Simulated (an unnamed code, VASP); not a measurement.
## One calculation of NiO, two programs

Contents of INCAR:

```
PREC = Accurate ; ENCUT = 600
EDIFF = 1E-6 ; ISMEAR = 0
SIGMA = 0.05 ; LREAL = False
LASPH = True ; NELM = 200
ALGO = Normal ; ISIF = 2
LWAVE = False ; LCHARG = True
ISPIN = 2 ; MAGMOM = 2 0
LORBIT = 11 ; LMAXMIX = 4
LDAU = True ; LDAUTYPE = 2
LDAUL = 2 -1 ; LDAUU = 6.2 0
LDAUJ = 0 0 ; LDAUPRINT = 1
GGA = PE ; LELF = True
LVHAR = True ; NBANDS = 19
GGA_COMPAT = False
```

Contents of KPOINTS:

```
regular mesh
0
Gamma
  10 10 10
```

POSCAR

```
NiO
1.0
    0.0000000000      2.0913095126      2.0913095126
    2.0913095126      0.0000000000      2.0913095126
    2.0913095126      2.0913095126      0.0000000000
Ni O
1 1
Direct
    0.0000000000      0.0000000000      0.0000000000
    0.5000000000      0.5000000000      0.5000000000
```

Input for the unnamed code:

```yaml
crystal:
  lattice:
    - [0.0, 2.0913095126, 2.0913095126]
    - [2.0913095126, 0.0, 2.0913095126]
    - [2.0913095126, 2.0913095126, 0.0]
  atoms:
    - { symbol: Ni, position: [0.0, 0.0, 0.0], spin: 2.0 }
    - { symbol: O, position: [0.5, 0.5, 0.5] }
basis:
  ecutwfc: 420
  ecutrho_ratio: 4
kpoints:
  mp_grid: { grid: [10, 10, 10] }
hamiltonian:
  xc: pbe
  hubbard: { sites: [{ species: Ni, l: d, u_eff: 6.2 }] }
scf:
  occupations: { method: gaussian, width: 0.05 }
  lower_state_search: "off"
output:
  forces: true
  stress: true
  eigenvalues: true
  populations: true
  hubbard: { sites: [{ species: Ni, l: d }] }
magnetization:
  spin_polarized: true
checkpoint:
  read: start.run
  write: ck
  compress: false
  write_wavefunctions: false
  write_every: 100000
```

Alike in both runs: task single point; functional PBE; k mesh 10 × 10 × 10; occupations gaussian, width 0.05 eV; collinear spin; Hubbard terms Ni d U = 6.2 eV.

```csv
,VASP,unnamed code
version,VASP 6.6.1,unnamed code
potentials or method,"VASP PAW PBE potentials, release 64 (Ni, O)","scalar-relativistic, plane waves, PAW"
plane-wave cutoff (eV),600,420
valence electrons in the cell,16,24
```

The unnamed code gave:

```
gap on the k mesh at the Fermi level (eV)                     : 2.24
least direct gap on the mesh (eV)                             : 2.89
pressure (GPa)                                                : 12.5
net moment per atom (μB)                                      : 1.00
size of the moment on the site where the two differ most (μB) : 1.72
```

What did VASP give for the same quantities?

gap on the k mesh at the Fermi level (eV): 2.53; least direct gap on the mesh (eV): 3.17; pressure (GPa): 1.6; net moment per atom (μB): 1.00; size of the moment on the site where the two differ most (μB): 1.82.

Site moments also hang on the region over which each program counts them. The programs project onto different local orbitals, so the same U acts differently, and such runs can settle in different states. VASP's potentials hold 16 valence electrons a cell and the unnamed code's 24, so a difference there can come from the potentials and not from the codes. The unnamed code's warnings: stability check not made.

Cost of the runs:

- unnamed code: 1.1 s of wall time on 4 threads of an Arm Neoverse V1, started by `dft run input.yaml --threads 4 --pin off --max-ram 8192MiB --backend cpu --events-out ev --progress --plain --runs-dir out`.

Each run was timed once on a host shared with other jobs, which can slow it. A time includes anything else that the run computed. The unnamed code was a development build.
